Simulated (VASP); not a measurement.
A run of VASP 6.6.1 is set up as follows.

Contents of INCAR:

```
PREC = Accurate
ENCUT = 520
EDIFF = 1E-6
ISMEAR = 0
SIGMA = 0.05
LREAL = F
LASPH = T
NELM = 120
ALGO = Normal
ISIF = 2
LWAVE = F
LCHARG = F
LDIPOL = T
IDIPOL = 3
DIPOL = 0.5 0.5 0.357
GGA = PE
IVDW = 12
NBANDS = 16
GGA_COMPAT = F
NELMDL = -8
```

Contents of KPOINTS:

```
regular mesh
0
Gamma
  12 12 1
```

POSCAR

```
BN
1.0
    2.5081782805      0.0000000000      0.0000000000
   -1.2540891402      2.1721461081      0.0000000000
    0.0000000000      0.0000000000     17.5000000000
B N
2 2
Direct
    0.3333333333      0.6666666667      0.2571428571
    0.8333333333      0.1666666667      0.4571428571
    0.6666666667      0.3333333333      0.2571428571
    0.5000000000      0.5000000000      0.4571428571
```

Potentials or basis: VASP PAW PBE potentials, release 64 (B, N).

Launch:

```bash
$ cat potpaw_PBE.64/B/POTCAR potpaw_PBE.64/N/POTCAR > POTCAR
$ mpirun -np 1 vasp_std > vasp.out
```

Q: Predict the dispersion energy per atom.

A: -0.102 eV.

Q: What does it give for the largest force?

A: 0.023 eV/Å.

Q: What does it give for the band gap on the k mesh?

A: 4.25 eV (least direct gap 4.40 eV).

Forces on the atoms (eV/Å):
```
B   -0.002  0.001  0.015
B    0.002 -0.001 -0.015
N    0.018 -0.010 -0.010
N   -0.018  0.010  0.010
```

Caveat: the cell differs from its parent crystal (layers slid over each other).

The PBE+D3(BJ) single point behind this (4 atoms in its input) took 1.7 min on one MPI rank of Intel Xeon (Emerald Rapids). The host was shared with other jobs, which can slow a run.
